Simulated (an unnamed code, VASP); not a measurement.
# Cu3B in VASP and in the unnamed code

```
Cu B
1.0
     2.59627    0.00000    0.00000
    -1.29814    2.24844    0.00000
     0.00000    0.00000    7.26385
Cu B
3 1
Cartesian
  1.2981 0.7495 3.6319
  0.0000 1.4990 1.4996
  0.0000 1.4990 5.7642
  1.2981 0.7495 0.0000
```

Alike in both runs: functional PBE; k mesh 18 × 18 × 6; occupations gaussian, width 0.1 eV; no spin polarisation.

The unnamed code relaxed the structure, and its values are those at the end. VASP's run is a single point on that final structure, the one shown.

```csv
,VASP,unnamed code
version,VASP 6.6.1,unnamed code
potentials or method,"VASP PAW PBE potentials, release 64 (Cu_sv_GW, B)","scalar-relativistic, plane waves, PAW"
plane-wave cutoff (eV),820,420
valence electrons in the cell,60,60
```

The unnamed code gave:

| Quantity | Value |
| --- | --- |
| gap on the k mesh at the Fermi level (eV) | none |
| pressure (GPa) | 0.0 |
| rms of the force components (eV/Å) | 0.000 |

Estimate VASP's values.

gap on the k mesh at the Fermi level (eV): none; pressure (GPa): -1.5; rms of the force components (eV/Å): 0.004.

A gap of «none» marks a metal or a gap that the smearing closes.

Cost of the runs:

|  | VASP | unnamed code |
| --- | --- | --- |
| wall time | not given | 79 s |
| run on | 1 core | 3 threads |
| processor | Intel Xeon Platinum 8488C (Sapphire Rapids) | Intel Xeon at 2.5 GHz (Skylake/Cascade Lake) |
| launch command | `mpirun -np 1 vasp_std > vasp.out` | `dft run input.yaml --threads 3 --pin off --max-ram 7680MiB --backend cpu --events-out ev --progress --plain --runs-dir out` |

Each run was timed once on a shared host, so it is rough. The unnamed code's time covers its whole relaxation, of 6 steps. The unnamed code was a development build. These times show the scale of the cost.
